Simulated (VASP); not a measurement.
# LaAl3As2H6O14 (R-3m) in VASP: electric field gradients with PBE

Aim: the electric field gradients of LaAl3As2H6O14 with PBE.

Program: VASP 6.6.1. These are calculated values, not measurements. Logs are shortened: lines on timing, memory, paths and dates and some standing lists are left out, and cuts for length are marked.

## 1. The cell of the first run

It takes space group R-3m (No. 166, trigonal). Conventional cell: a = 7.032 Å, b = 7.032 Å, c = 16.515 Å, α = 90.00°, β = 90.00°, γ = 120.00°. Within 3.5 Å of La (site symmetry -3m) lie 12 O at 2.62 to 2.72 Å and 6 H at 3.13 Å and 6 Al at 3.42 Å. Within 2.5 Å of Al (site symmetry 2/m) lie 6 O at 1.89 to 1.91 Å and 4 H at 2.41 Å. H (site symmetry m) has 1 O at 1.00 Å within 1.4 Å. As (site symmetry 3m) has 4 O at 1.68 to 1.70 Å within 2.2 Å. Within 2.2 Å of O (site symmetry 3m) lie 1 As at 1.68 Å and 3 H at 1.69 Å. O (site symmetry m) has 1 As at 1.70 Å and 1 Al at 1.91 Å within 2.3 Å. O (site symmetry m) has 1 H at 1.00 Å within 1.4 Å.

## 2. Electric field gradients, PBE

Contents of INCAR:

```
PREC = Accurate ; ENCUT = 520
EDIFF = 1E-8 ; ISMEAR = -1
SIGMA = 0.02 ; LREAL = False
LASPH = True ; NELM = 200
ALGO = Normal ; ISIF = 2
LWAVE = False ; LCHARG = False
GGA = PE ; LEFG = True
NBANDS = 79 ; GGA_COMPAT = False
LMAXMIX = 6
```

Contents of KPOINTS:

```
Automatic mesh
0
Gamma
  5 5 5
```

Contents of POSCAR:

```
LaAl3As2H6O14
1.0
    3.5158000000      2.0298480764      5.5050333333
   -3.5158000000      2.0298480764      5.5050333333
    0.0000000000     -4.0596961528      5.5050333333
La Al H As O
1 3 6 2 14
Direct
    0.0000000000      0.0000000000      0.0000000000
    0.0000000000      0.0000000000      0.5000000000
    0.5000000000      0.0000000000      0.0000000000
    0.0000000000      0.5000000000      0.0000000000
    0.3194852071      0.7142829983      0.3194852071
    0.3194852071      0.3194852071      0.7142829983
    0.7142829983      0.3194852071      0.3194852071
    0.6805147929      0.2857170017      0.6805147929
    0.2857170017      0.6805147929      0.6805147929
    0.6805147929      0.6805147929      0.2857170017
    0.3164716133      0.3164716133      0.3164716133
    0.6835283867      0.6835283867      0.6835283867
    0.5818354255      0.5818354255      0.5818354255
    0.4181645745      0.4181645745      0.4181645745
    0.1487978789      0.5409238864      0.1487978789
    0.1487978789      0.1487978789      0.5409238864
    0.5409238864      0.1487978789      0.1487978789
    0.8512021211      0.4590761136      0.8512021211
    0.4590761136      0.8512021211      0.8512021211
    0.8512021211      0.8512021211      0.4590761136
    0.2609548630      0.8897253234      0.2609548630
    0.2609548630      0.2609548630      0.8897253234
    0.8897253234      0.2609548630      0.2609548630
    0.7390451370      0.1102746766      0.7390451370
    0.1102746766      0.7390451370      0.7390451370
    0.7390451370      0.7390451370      0.1102746766
```

Potentials or basis: VASP PAW PBE potentials, release 64 (La, Al, H, As, O).

The run is started by

```
> cat potpaw_PBE.64/La/POTCAR potpaw_PBE.64/Al/POTCAR potpaw_PBE.64/H/POTCAR potpaw_PBE.64/As/POTCAR potpaw_PBE.64/O/POTCAR > POTCAR
> mpirun -np 1 vasp_std > vasp.out
```

OUTCAR:

```text
PREC = Accurate
   ENCUT = 520
   EDIFF = 1E-8
   ISMEAR = -1
   LREAL = False
   LASPH = True
   NELM = 200
   ISIF = 2
   GGA = PE

 ion  position               nearest neighbor table
   1  0.000  0.000  0.000-  16 2.62  20 2.62  17 2.62  18 2.62  19 2.62  15 2.62  22 2.72  26 2.72
                            23 2.72  24 2.72  25 2.72  21 2.72   2 3.42   2 3.42   4 3.42   3 3.42
   2  0.000  0.000  0.500-  21 1.89  23 1.89  24 1.89  25 1.89  16 1.91  20 1.91   1 3.42   1 3.42

   3  0.500  0.000  0.000-  21 1.89  24 1.89  22 1.89  26 1.89  17 1.91  19 1.91   1 3.42   1 3.42

   4  0.000  0.500  0.000-  23 1.89  25 1.89  22 1.89  26 1.89  15 1.91  18 1.91   1 3.42   1 3.42
[... 9 lines left out ...]
  13  0.582  0.582  0.582-  12 1.68
  14  0.418  0.418  0.418-  11 1.68
  15  0.149  0.541  0.149-  11 1.70   4 1.91   1 2.62
  16  0.149  0.149  0.541-  11 1.70   2 1.91   1 2.62
  17  0.541  0.149  0.149-  11 1.70   3 1.91   1 2.62
  18  0.851  0.459  0.851-  12 1.70   4 1.91   1 2.62
  19  0.459  0.851  0.851-  12 1.70   3 1.91   1 2.62
  20  0.851  0.851  0.459-  12 1.70   2 1.91   1 2.62
  21  0.261  0.890  0.261-   5 1.00   3 1.89   2 1.89   1 2.72
  22  0.261  0.261  0.890-   6 1.00   4 1.89   3 1.89   1 2.72
  23  0.890  0.261  0.261-   7 1.00   4 1.89   2 1.89   1 2.72
  24  0.739  0.110  0.739-   8 1.00   3 1.89   2 1.89   1 2.72
  25  0.110  0.739  0.739-   9 1.00   4 1.89   2 1.89   1 2.72
  26  0.739  0.739  0.110-  10 1.00   4 1.89   3 1.89   1 2.72

  LATTYP: Found a trigonal (rhomboedric) cell.
 ALAT       =     6.8400676060
 COS(alpha) =     0.4716064218

  Lattice vectors:

 A1 = (   3.5158000000,   2.0298480764,   5.5050333333)
 A2 = (  -3.5158000000,   2.0298480764,   5.5050333333)
 A3 = (   0.0000000000,  -4.0596961528,   5.5050333333)

Analysis of symmetry for initial positions (statically):
=====================================================================
 Subroutine PRICEL returns:
 Original cell was already a primitive cell.

 Routine SETGRP: Setting up the symmetry group for a
 trigonal (rhombohedral) supercell.

 Subroutine GETGRP returns: Found 12 space group operations
 (whereof 12 operations were pure point group operations)
 out of a pool of 12 trial point group operations.

The static configuration has the point symmetry D_3d.

Analysis of symmetry for dynamics (positions and initial velocities):
=====================================================================
 Subroutine PRICEL returns:
 Original cell was already a primitive cell.

 Routine SETGRP: Setting up the symmetry group for a
 trigonal (rhombohedral) supercell.

 Subroutine GETGRP returns: Found 12 space group operations
 (whereof 12 operations were pure point group operations)
 out of a pool of 12 trial point group operations.

The dynamic configuration has the point symmetry D_3d.

 Subroutine INISYM returns: Found 12 space group operations
 (whereof 12 operations are pure point group operations),
 and found     1 'primitive' translations

----------------------------------------------------------------------------------------

                                     Primitive cell

  volume of cell :     235.7213

  direct lattice vectors                    reciprocal lattice vectors
     3.515800000  2.029848076  5.505033333     0.142215143  0.082107951  0.060550648
    -3.515800000  2.029848076  5.505033333    -0.142215143  0.082107951  0.060550648
     0.000000000 -4.059696153  5.505033333     0.000000000 -0.164215902  0.060550648

  length of vectors
     6.840067606  6.840067606  6.840067606     0.175023551  0.175023551  0.175023551

  position of ions in fractional coordinates (direct lattice)
     0.000000000  0.000000000  0.000000000
     0.000000000  0.000000000  0.500000000
     0.500000000  0.000000000  0.000000000
     0.000000000  0.500000000  0.000000000
     0.319485207  0.714282998  0.319485207
     0.319485207  0.319485207  0.714282998
[... 18 lines left out ...]
     0.110274677  0.739045137  0.739045137
     0.739045137  0.739045137  0.110274677

  ion indices of the primitive-cell ions
[... 100 lines left out ...]
   ISYM   =      2    0-nonsym 1-usesym 2-fastsym
   POTIM  = 0.5000    time-step for ionic-motion
   TEBEG  =    0.0;   TEEND  =   0.0 temperature during run
   PSTRESS=    0.0 pullay stress
   NELECT =     120.0000    total number of electrons
   NUPDOWN=      -1.0000    fix difference up-down
   EMIN   =  10.00;   EMAX   =-10.00  energy-range for DOS
   EFERMI =   0.00;   METHOD = LEGACY
   ISMEAR =    -1;   SIGMA  =   0.02  broadening in eV -4-tet -1-fermi 0-gaus
   EFERMI_NEDOS =   21; number of points for ismear=-14 and -15
   IALGO  =     38    algorithm
   IMIX   =      4    mixing-type and parameters
     AMIX     =   0.40;   BMIX     =  1.00
     AMIX_MAG =   1.60;   BMIX_MAG =  1.00
  volume/ion in A,a.u.               =       9.07        61.18
  Fermi-wavevector in a.u.,A,eV,Ry     =   1.307181  2.470213 23.248564  1.708721
  Thomas-Fermi vector in A             =   2.437933
   LORBIT       =      0    0 simple, 1 ext, 2 COOP (PROOUT), +10 PAW based schemes
   GGA     = PE    functional components
   LHFCALC =     F    Hartree Fock is set to
   AEXX    =    0.0000 exact exchange contribution
   IVDW    =     0    specifies the selected vdW correction
   LEPSILON=     F    determine dielectric tensor
   LRPA    =     F    only Hartree local field effects (RPA)
 non-spin polarized calculation
  energy-cutoff  :      520.00
  volume of cell :      235.72
 maximum number of plane-waves:      6387
 NGX is ok and might be reduce to    54

 number of electron     119.9999983 magnetization

 Free energy of the ion-electron system (eV)
  ---------------------------------------------------
  ext. energy  EPLUGINS =         0.00000000
  ---------------------------------------------------
  free energy    TOTEN  =      -166.36114496 eV

  energy without entropy =     -166.36114496  energy(sigma->0) =     -166.36114496

 E-fermi :   3.9180     XC(G=0): -10.5594

 val. band max:        3.3972140530   @ k =   0.4000   0.4000   0.4000
 cond. band min:       7.8729564657   @ k =   0.0000   0.0000   0.0000
 fundamental gap:      4.4757424126
 Fermi energy:         3.9179619265

 k-point     1 :       0.0000    0.0000    0.0000
  band No.  band energies     occupation
      1     -26.6829      2.00000
      2     -16.4127      2.00000
      3     -15.8081      2.00000
      4     -15.0064      2.00000
      5     -14.9484      2.00000
      6     -14.8136      2.00000
[... 1414 lines left out ...]
     71      10.4316      0.00000
     72      10.6072      0.00000
 [bands above 72 left out]

------------------------ aborting loop because EDIFF is reached ----------------------------------------

  FORCE on cell =-STRESS in cart. coord.  units (eV):
  Direction    XX          YY          ZZ          XY          YZ          ZX
  --------------------------------------------------------------------------------------
  -------------------------------------------------------------------------------------
  Total        9.2195669      9.2195669      9.2784586      0.0000000      0.0000000      0.0000000
  in kB       62.6645900     62.6645900     63.0648720      0.0000000      0.0000000      0.0000000
  external PRESSURE =      62.7980173 kB  Pullay stress =       0.0000000 kB

 VOLUME and BASIS-vectors are now :
 -----------------------------------------------------------------------------
  energy-cutoff  :      520.00
  volume of cell :      235.72
      direct lattice vectors                 reciprocal lattice vectors
     3.515800000  2.029848076  5.505033333     0.142215143  0.082107951  0.060550648
    -3.515800000  2.029848076  5.505033333    -0.142215143  0.082107951  0.060550648
     0.000000000 -4.059696153  5.505033333     0.000000000 -0.164215902  0.060550648

 POSITION                                       TOTAL-FORCE (eV/Angst)
 -----------------------------------------------------------------------------------
      0.00000      0.00000      0.00000         0.000000     -0.000000      0.000000
      0.00000     -2.02985      2.75252         0.000000     -0.000000      0.000000
      1.75790      1.01492      2.75252         0.000000     -0.000000      0.000000
     -1.75790      1.01492      2.75252         0.000000     -0.000000      0.000000
     -1.38803      0.80138      7.44971         0.065058     -0.037561     -0.022731
      0.00000     -1.60276      7.44971         0.000000      0.075123     -0.022731
[... 18 lines left out ...]
     -2.21063     -1.27631      8.74400        -0.047101     -0.027194     -0.028337
      0.00000      2.55262      8.74400         0.000000      0.054388     -0.028337
 -----------------------------------------------------------------------------------
    total drift:                               -0.000000      0.000000     -0.000000

  FREE ENERGIE OF THE ION-ELECTRON SYSTEM (eV)
  ---------------------------------------------------
  free  energy   TOTEN  =      -166.3611449598 eV

  energy  without entropy=     -166.3611449598  energy(sigma->0) =     -166.36114496

 Electric field gradients (V/A^2)
---------------------------------------------------------------------
 ion       V_xx      V_yy      V_zz      V_xy      V_xz      V_yz
---------------------------------------------------------------------
   1       0.003     0.003    -0.007    -0.000    -0.000    -0.000
   2      -4.174    -0.689     4.864    -0.000     0.000     7.801
   3      -1.561    -3.303     4.864     1.509    -6.756    -3.901
   4      -1.561    -3.303     4.864    -1.509     6.756    -3.901
   5      14.339    -3.956   -10.383   -15.844   -11.314     6.532
   6     -13.103    23.486   -10.383    -0.000     0.000   -13.064
[... 18 lines left out ...]
  25      48.382     6.409   -54.791    36.349    44.450    25.663
  26     -14.577    69.368   -54.791    -0.000     0.000   -51.326
---------------------------------------------------------------------

 Electric field gradients after diagonalization (V/A^2)
 (convention: |V_zz| > |V_xx| > |V_yy|)
----------------------------------------------------------------------
 ion       V_xx      V_yy      V_zz     asymmetry (V_yy - V_xx)/ V_zz
----------------------------------------------------------------------
   1       0.003     0.003    -0.007       0.000
   2      -6.193    -4.174    10.368       0.195
   3      -6.193    -4.174    10.368       0.195
   4      -6.193    -4.174    10.368       0.195
   5     -14.837   -13.103    27.940       0.062
   6     -14.837   -13.103    27.940       0.062
[... 18 lines left out ...]
  25     -73.261   -14.577    87.838       0.668
  26     -73.261   -14.577    87.838       0.668
----------------------------------------------------------------------

           NMR quadrupolar parameters

 Cq : quadrupolar parameter    Cq=e*Q*V_zz/h
 eta: asymmetry parameters     (V_yy - V_xx)/ V_zz
 Q  : nuclear electric quadrupole moment in mb (millibarn)
----------------------------------------------------------------------
 ion       Cq(MHz)       eta       Q (mb)
----------------------------------------------------------------------
   1      -0.000       0.000       1.000
   2       0.025       0.195       1.000
   3       0.025       0.195       1.000
   4       0.025       0.195       1.000
   5       0.068       0.062       1.000
   6       0.068       0.062       1.000
[... 18 lines left out ...]
  25       0.212       0.668       1.000
  26       0.212       0.668       1.000
----------------------------------------------------------------------
```

Run time: 18 min. Hardware: 1 thread of Intel Xeon Platinum 8259CL at 2.50GHz (Skylake/Cascade Lake), shared host; peak memory 0.61 GiB.

What came out:

| Quantity | Value |
| --- | --- |
| Free energy | -166.3611 eV |
| Pressure | 6.3 GPa |
| Largest force | 0.457 eV/Å |
| Band gap on the k mesh | 4.48 eV (least direct gap 4.63 eV) |
| Largest electric field gradient by atom | La -0.0; Al +10.4; H +27.9; As -42.4; O +131.1, +127.2, +87.8 (each value once) V/Å² |

Forces in eV/Å, atoms in the order of the input:
```
La   0.000  0.000  0.000
Al   0.000  0.000  0.000
Al   0.000  0.000  0.000
Al   0.000  0.000  0.000
H    0.065 -0.038 -0.023
H    0.000  0.075 -0.023
H   -0.065 -0.038 -0.023
H   -0.065  0.038  0.023
H    0.065  0.038  0.023
H    0.000 -0.075  0.023
As   0.000  0.000 -0.071
As   0.000  0.000  0.071
O    0.000  0.000 -0.457
O    0.000  0.000  0.457
O   -0.291  0.168 -0.128
O    0.000 -0.336 -0.128
O    0.291  0.168 -0.128
O    0.291 -0.168  0.128
O   -0.291 -0.168  0.128
O    0.000  0.336  0.128
O   -0.047  0.027  0.028
O    0.000 -0.054  0.028
O    0.047  0.027  0.028
O    0.047 -0.027 -0.028
O   -0.047 -0.027 -0.028
O    0.000  0.054 -0.028
```

Levels at points of the mesh, in eV from the valence-band top:
```tsv
k point	band 57	band 58	band 59	band 60	band 61	band 62	band 63	band 64
(0.00, 0.00, 0.00)	-0.54	-0.54	-0.51	-0.17	4.48	4.68	4.74	4.75
```

Electric field gradients, principal values (V/Å²):
| atom | least | middle | greatest (by size) |
| --- | --- | --- | --- |
| 1 La | 0.003 | 0.003 | -0.007 |
| 2 Al | -4.174 | -6.193 | 10.368 |
| 3 Al | -4.174 | -6.193 | 10.368 |
| 4 Al | -4.174 | -6.193 | 10.368 |
| 5 H | -13.103 | -14.837 | 27.940 |
| 6 H | -13.103 | -14.837 | 27.940 |
| 7 H | -13.103 | -14.837 | 27.940 |
| 8 H | -13.103 | -14.837 | 27.940 |
| 9 H | -13.103 | -14.837 | 27.940 |
| 10 H | -13.103 | -14.837 | 27.940 |
| 11 As | 21.224 | 21.224 | -42.448 |
| 12 As | 21.224 | 21.224 | -42.448 |
| 13 O | -65.556 | -65.556 | 131.112 |
| 14 O | -65.556 | -65.556 | 131.112 |
| 15 O | -34.538 | -92.711 | 127.249 |
| 16 O | -34.538 | -92.711 | 127.249 |
| 17 O | -34.538 | -92.711 | 127.249 |
| 18 O | -34.538 | -92.711 | 127.249 |
| 19 O | -34.538 | -92.711 | 127.249 |
| 20 O | -34.538 | -92.711 | 127.249 |
| 21 O | -14.577 | -73.261 | 87.838 |
| 22 O | -14.577 | -73.261 | 87.838 |
| 23 O | -14.577 | -73.261 | 87.838 |
| 24 O | -14.577 | -73.261 | 87.838 |
| 25 O | -14.577 | -73.261 | 87.838 |
| 26 O | -14.577 | -73.261 | 87.838 |

Caveat: the cell stands under pressure; without QUAD_EFG the Cq values of the log hold for a quadrupole moment of 1 mb, not for the nuclei; spin-orbit coupling is left out, which moves the levels of the heavy elements. A k mesh can miss the band edges.
